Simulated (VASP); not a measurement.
# Tl (Im-3m) in VASP: a series of runs

Runs on Tl. Level: r2SCAN. Tasks: single point.

All numbers are computed with VASP 6.6.1; they aren't measurements. Logs are shortened: lines on timing, memory, paths and dates and some standing lists are left out, and cuts for length are marked.

### 1 The cell of the first run

Symmetry: Im-3m, No. 229, cubic system. The conventional cell has a = 3.866 Å, b = 3.866 Å, c = 3.866 Å, α = 90.00°, β = 90.00°, γ = 90.00°. Within 4.4 Å of Tl (site symmetry m-3m) lie 14 Tl at 3.35 to 3.87 Å.

This isn't the form of Tl at room conditions, which is hcp.

### 2 Single point, r2SCAN (28.89 Å³/atom)

File POSCAR:

```
Tl
1.0
   -1.9330833518      1.9330833518      1.9330833518
    1.9330833518     -1.9330833518      1.9330833518
    1.9330833518      1.9330833518     -1.9330833518
Tl
1
Direct
    0.0000000000      0.0000000000      0.0000000000
```

File INCAR.step1:

```
  PREC = Accurate
  ENCUT = 520
  ISMEAR = -1
  SIGMA = 0.1
  LREAL = False
  LASPH = True
  NELM = 80
  NBANDS = 12
  GGA = PE
  ALGO = Normal
  EDIFF = 1E-4
  LWAVE = True
  LCHARG = False
```

File INCAR.step2:

```
  PREC = Accurate
  ENCUT = 520
  EDIFF = 1E-6
  ISMEAR = -1
  SIGMA = 0.1
  LREAL = False
  LASPH = True
  NELM = 80
  ALGO = Normal
  ISIF = 2
  LWAVE = False
  LCHARG = False
  METAGGA = R2SCAN
  LMIXTAU = True
  NBANDS = 12
  ISTART = 1
```

File KPOINTS:

```
Automatic mesh
0
Gamma
  13 13 13
```

Potentials or basis: VASP PAW PBE potentials, release 64 (Tl_d).

Command:

```bash
$ cat potpaw_PBE.64/Tl_d/POTCAR > POTCAR
$ cp INCAR.step1 INCAR
$ mpirun -np 1 vasp_std > vasp.out
$ cp INCAR.step2 INCAR
$ mpirun -np 1 vasp_std > vasp.out
```

OUTCAR:

```text
PREC = Accurate
   ENCUT = 520
   EDIFF = 1E-6
   ISMEAR = -1
   LREAL = False
   LASPH = True
   NELM = 80
   ISIF = 2
   METAGGA = R2SCAN
   ISTART = 1

 ion  position               nearest neighbor table
   1  0.000  0.000  0.000-

  LATTYP: Found a body centered cubic cell.
 ALAT       =     3.8661667036

  Lattice vectors:

 A1 = (  -1.9330833518,   1.9330833518,   1.9330833518)
 A2 = (   1.9330833518,  -1.9330833518,   1.9330833518)
 A3 = (   1.9330833518,   1.9330833518,  -1.9330833518)

Analysis of symmetry for initial positions (statically):
=====================================================================
 Subroutine PRICEL returns:
 Original cell was already a primitive cell.

 Routine SETGRP: Setting up the symmetry group for a
 body centered cubic supercell.

 Subroutine GETGRP returns: Found 48 space group operations
 (whereof 48 operations were pure point group operations)
 out of a pool of 48 trial point group operations.

The static configuration has the point symmetry O_h .

Analysis of symmetry for dynamics (positions and initial velocities):
=====================================================================
 Subroutine PRICEL returns:
 Original cell was already a primitive cell.

 Routine SETGRP: Setting up the symmetry group for a
 body centered cubic supercell.

 Subroutine GETGRP returns: Found 48 space group operations
 (whereof 48 operations were pure point group operations)
 out of a pool of 48 trial point group operations.

The dynamic configuration has the point symmetry O_h .

 Subroutine INISYM returns: Found 48 space group operations
 (whereof 48 operations are pure point group operations),
 and found     1 'primitive' translations

----------------------------------------------------------------------------------------

                                     Primitive cell

  volume of cell :      28.8943

  direct lattice vectors                    reciprocal lattice vectors
    -1.933083352  1.933083352  1.933083352     0.000000000  0.258654134  0.258654134
     1.933083352 -1.933083352  1.933083352     0.258654134  0.000000000  0.258654134
     1.933083352  1.933083352 -1.933083352     0.258654134  0.258654134  0.000000000

  length of vectors
     3.348198581  3.348198581  3.348198581     0.365792184  0.365792184  0.365792184

  position of ions in fractional coordinates (direct lattice)
     0.000000000  0.000000000  0.000000000

  ion indices of the primitive-cell ions
   primitive index   ion index
                 1           1

----------------------------------------------------------------------------------------

 KPOINTS: Automatic mesh

Automatic generation of k-mesh.
 Grid dimensions read from file:
 generate k-points for:   13   13   13

 Generating k-lattice:

  Cartesian coordinates                     Fractional coordinates (reciprocal lattice)
     0.000000000  0.019896472  0.019896472     0.076923077  0.000000000  0.000000000
     0.019896472  0.000000000  0.019896472     0.000000000  0.076923077  0.000000000
     0.019896472  0.019896472  0.000000000     0.000000000  0.000000000  0.076923077

  Length of vectors
     0.028137860  0.028137860  0.028137860

  Shift w.r.t. Gamma in fractional coordinates (k-lattice)
     0.000000000  0.000000000  0.000000000

 Subroutine IBZKPT returns following result:
 ===========================================

 Found     84 irreducible k-points:

 Following reciprocal coordinates:
            Coordinates               Weight
  0.000000  0.000000  0.000000      1.000000
  0.076923  0.000000  0.000000     12.000000
  0.153846  0.000000  0.000000     12.000000
  0.230769  0.000000  0.000000     12.000000
  0.307692  0.000000  0.000000     12.000000
  0.384615  0.000000  0.000000     12.000000
[... 16 lines left out ...]
  0.153846  0.076923  0.076923     24.000000
  0.230769  0.076923  0.076923     24.000000
 [... further k-points ...]
   k-points           NKPTS =     84   k-points in BZ     NKDIM =     84   number of bands    NBANDS=     12
   number of dos      NEDOS =    301   number of ions     NIONS =      1
   total plane-waves  NPLWV =  21952
   dimension x,y,z NGX =    28 NGY =   28 NGZ =   28
   dimension x,y,z NGXF=    56 NGYF=   56 NGZF=   56
   ions per type =               1
   NGX,Y,Z   is equivalent  to a cutoff of  13.90, 13.90, 13.90 a.u.
   NGXF,Y,Z  is equivalent  to a cutoff of  27.81, 27.81, 27.81 a.u.
 SYSTEM =  unknown system
   PREC   = accura    normal or accurate (medium, high low for compatibility)
   ISTART =      1    job   : 0-new  1-cont  2-samecut
   ICHARG =      0    charge: 1-file 2-atom 10-const
   ISPIN  =      1    spin polarized calculation?
   LNONCOLLINEAR =      F non collinear calculations
   LSORBIT =      F    spin-orbit coupling
   LASPH  =      T    aspherical Exc in radial PAW
   ENCUT  =  520.0 eV  38.22 Ry    6.18 a.u.   6.23  6.23  6.23*2*pi/ulx,y,z
   NELM   =     80;   NELMIN=  2; NELMDL=  0     # of ELM steps
   EDIFF  = 0.1E-05   stopping-criterion for ELM
   LREAL  =      F    real-space projection
   EDIFFG = 0.1E-04   stopping-criterion for IOM
   NSW    =      0    number of steps for IOM
   IBRION =     -1    ionic relax: 0-MD 1-quasi-New 2-CG
   NFREE  =      0    steps in history (QN), initial steepest desc. (CG)
   ISIF   =      2    stress and relaxation
   ISYM   =      2    0-nonsym 1-usesym 2-fastsym
   POTIM  = 0.5000    time-step for ionic-motion
   TEBEG  =    0.0;   TEEND  =   0.0 temperature during run
   PSTRESS=    0.0 pullay stress
   NELECT =      13.0000    total number of electrons
   NUPDOWN=      -1.0000    fix difference up-down
   EMIN   =  10.00;   EMAX   =-10.00  energy-range for DOS
   EFERMI =   0.00;   METHOD = LEGACY
   ISMEAR =    -1;   SIGMA  =   0.10  broadening in eV -4-tet -1-fermi 0-gaus
   EFERMI_NEDOS =   21; number of points for ismear=-14 and -15
   IALGO  =     38    algorithm
   IMIX   =      4    mixing-type and parameters
     AMIX     =   0.40;   BMIX     =  1.00
     AMIX_MAG =   1.60;   BMIX_MAG =  1.00
  volume/ion in A,a.u.               =      28.89       194.99
  Fermi-wavevector in a.u.,A,eV,Ry     =   1.254446  2.370560 21.410607  1.573635
  Thomas-Fermi vector in A             =   2.388251
   LORBIT       =      0    0 simple, 1 ext, 2 COOP (PROOUT), +10 PAW based schemes
   METAGGA = R2SCAN    functional components
   LHFCALC =     F    Hartree Fock is set to
   AEXX    =    0.0000 exact exchange contribution
   IVDW    =     0    specifies the selected vdW correction
   LEPSILON=     F    determine dielectric tensor
   LRPA    =     F    only Hartree local field effects (RPA)
 non-spin polarized calculation
  energy-cutoff  :      520.00
  volume of cell :       28.89
 maximum number of plane-waves:       790
 NGX is ok and might be reduce to    28

 number of electron      12.9999999 magnetization

 Free energy of the ion-electron system (eV)
  ---------------------------------------------------
  ext. energy  EPLUGINS =         0.00000000
  ---------------------------------------------------
  free energy    TOTEN  =       -53.17410946 eV

  energy without entropy =      -53.15704289  energy(sigma->0) =      -53.16557618

 E-fermi :   6.4448     XC(G=0): -10.7668

 val. band max:        6.4375499516   @ k =  -0.3077   0.4615   0.0769
 cond. band min:       6.4575688125   @ k =   0.2308   0.2308   0.2308
 fundamental gap:      0.0200188609
 Fermi energy:         6.4447579890

 k-point     1 :       0.0000    0.0000    0.0000
  band No.  band energies     occupation
      1      -5.8007      2.00000
      2      -5.8007      2.00000
      3      -5.8007      2.00000
      4      -5.3631      2.00000
      5      -5.3631      2.00000
      6      -3.9456      2.00000
      7      17.4691      0.00000
      8      17.4691      0.00000
      9      17.4691      0.00000
     10      19.4701      0.00000
     11      19.4701      0.00000
     12      19.4701      0.00000

 k-point     2 :       0.0769    0.0000    0.0000
  band No.  band energies     occupation
      1      -5.8114      2.00000
      2      -5.7928      2.00000
      3      -5.7623      2.00000
      4      -5.3748      2.00000
      5      -5.3634      2.00000
      6      -3.8073      2.00000
      7      16.0781      0.00000
      8      16.9651      0.00000
      9      17.1845      0.00000
     10      18.9428      0.00000
     11      19.3353      0.00000
     12      19.4222      0.00000

 k-point     3 :       0.1538    0.0000    0.0000
  band No.  band energies     occupation
      1      -5.8409      2.00000
      2      -5.7826      2.00000
      3      -5.6540      2.00000
      4      -5.4028      2.00000
      5      -5.3640      2.00000
      6      -3.3833      2.00000
      7      13.4475      0.00000
      8      15.8606      0.00000
      9      16.4212      0.00000
     10      18.2875      0.00000
     11      19.0380      0.00000
     12      19.6840      0.00000
[... 286 lines left out ...]
 k-point    23 :       0.1538    0.0769    0.0769
  band No.  band energies     occupation
      1      -5.8674      2.00000
      2      -5.8177      2.00000
      3      -5.4803      2.00000
      4      -5.4053      2.00000
      5      -5.3759      2.00000
      6      -2.3665      2.00000
      7      10.4375      0.00000
      8      13.1525      0.00000
      9      13.8949      0.00000
     10      20.0135      0.00000
     11      20.4050      0.00000
     12      20.7539      0.00000

 k-point    24 :       0.2308    0.0769    0.0769
  band No.  band energies     occupation
      1      -5.9079      2.00000
      2      -5.8295      2.00000
      3      -5.4156      2.00000
      4      -5.3687      2.00000
      5      -5.3507      2.00000
      6      -1.3697      2.00000
      7       8.1710      0.00000
      8      11.9717      0.00000
      9      13.1758      0.00000
     10      19.6826      0.00000
     11      20.2606      0.00000
     12      21.7934      0.00000

 [... further k-points ...]

------------------------ aborting loop because EDIFF is reached ----------------------------------------

  FORCE on cell =-STRESS in cart. coord.  units (eV):
  Direction    XX          YY          ZZ          XY          YZ          ZX
  --------------------------------------------------------------------------------------
  -------------------------------------------------------------------------------------
  Total        0.2584159      0.2584159      0.2584159      0.0000000      0.0000000     -0.0000000
  in kB       14.3290725     14.3290725     14.3290725      0.0000000      0.0000000     -0.0000000
  external PRESSURE =      14.3290725 kB  Pullay stress =       0.0000000 kB

 VOLUME and BASIS-vectors are now :
 -----------------------------------------------------------------------------
  energy-cutoff  :      520.00
  volume of cell :       28.89
      direct lattice vectors                 reciprocal lattice vectors
    -1.933083352  1.933083352  1.933083352     0.000000000  0.258654134  0.258654134
     1.933083352 -1.933083352  1.933083352     0.258654134  0.000000000  0.258654134
     1.933083352  1.933083352 -1.933083352     0.258654134  0.258654134  0.000000000

 POSITION                                       TOTAL-FORCE (eV/Angst)
 -----------------------------------------------------------------------------------
      0.00000      0.00000      0.00000        -0.000000      0.000000      0.000000
 -----------------------------------------------------------------------------------
    total drift:                                0.000000     -0.000000     -0.000000

  FREE ENERGIE OF THE ION-ELECTRON SYSTEM (eV)
  ---------------------------------------------------
  free  energy   TOTEN  =       -53.1741094595 eV

  energy  without entropy=      -53.1570428914  energy(sigma->0) =      -53.16557618
```

It took 2.8 min on 1 thread of Intel Xeon 8259CL, shared host; peak memory 0.18 GiB.

What came out:

* Free energy: -53.1741 eV
* Pressure: 1.4 GPa
* Band gap on the k mesh: zero (an odd number of electrons rules out a gap without spin polarisation)

Caveat: the PAW data sets were made with another functional, which shifts forces and pressure a little; spin-orbit coupling is left out, which moves the levels of the heavy elements.

### 3 Single point, r2SCAN (30.10 Å³/atom)

This run uses another cell than the first one, of 30.10 Å³/atom.

File POSCAR:

```
Tl
1.0
   -1.9595672367      1.9595672367      1.9595672367
    1.9595672367     -1.9595672367      1.9595672367
    1.9595672367      1.9595672367     -1.9595672367
Tl
1
Direct
    0.0000000000      0.0000000000      0.0000000000
```

File INCAR.step1:

```
PREC     = Accurate       # precision mode
ENCUT    = 520            # plane-wave cutoff, eV
ISMEAR   = -1             # smearing method
SIGMA    = 0.1            # smearing width, eV
LREAL    = F              # projectors in reciprocal space
LASPH    = T              # aspherical terms in the spheres
NELM     = 80             # most SCF steps
NBANDS   = 12             # bands
GGA      = PE             # functional
ALGO     = Normal         # electronic algorithm
EDIFF    = 1E-4           # SCF threshold, eV
LWAVE    = T              # write WAVECAR
LCHARG   = F              # write CHGCAR
```

File INCAR.step2:

```
PREC     = Accurate       # precision mode
ENCUT    = 520            # plane-wave cutoff, eV
EDIFF    = 1E-7           # SCF threshold, eV
ISMEAR   = -1             # smearing method
SIGMA    = 0.1            # smearing width, eV
LREAL    = F              # projectors in reciprocal space
LASPH    = T              # aspherical terms in the spheres
NELM     = 80             # most SCF steps
ALGO     = Normal         # electronic algorithm
ISIF     = 2              # what is computed and relaxed
LWAVE    = F              # write WAVECAR
LCHARG   = F              # write CHGCAR
METAGGA  = R2SCAN         # meta-GGA
LMIXTAU  = T            
NBANDS   = 12             # bands
ISTART   = 1
```

File KPOINTS:

```
regular mesh
0
Gamma
  13 13 13
```

Potentials or basis: VASP PAW PBE potentials, release 64 (Tl_d).

Command:

```bash
$ cat potpaw_PBE.64/Tl_d/POTCAR > POTCAR
$ cp INCAR.step1 INCAR
$ mpirun -np 1 vasp_std > vasp.out
$ cp INCAR.step2 INCAR
$ mpirun -np 1 vasp_std > vasp.out
```

It took 2.9 min on 1 thread of Intel Xeon 8259CL, shared host; peak memory 0.18 GiB.

It converged, with:

* Free energy: -53.1799 eV
* Pressure: 0.0 GPa
* Band gap on the k mesh: zero (an odd number of electrons rules out a gap without spin polarisation)

Levels at points of the mesh, in eV from the Fermi level:
```tsv
k point	band 2	band 3	band 4	band 5	band 6	band 7	band 8	band 9	band 10	band 11
(0.00, 0.00, 0.00)	-12.20	-12.20	-11.80	-11.80	-10.12	10.57	10.57	10.57	12.91	12.91
```

Caveat: the PAW data sets were made with another functional, which shifts forces and pressure a little; spin-orbit coupling is left out, which moves the levels of the heavy elements.

The gap in the log of VASP goes by the Fermi energy; the results here count the filled bands.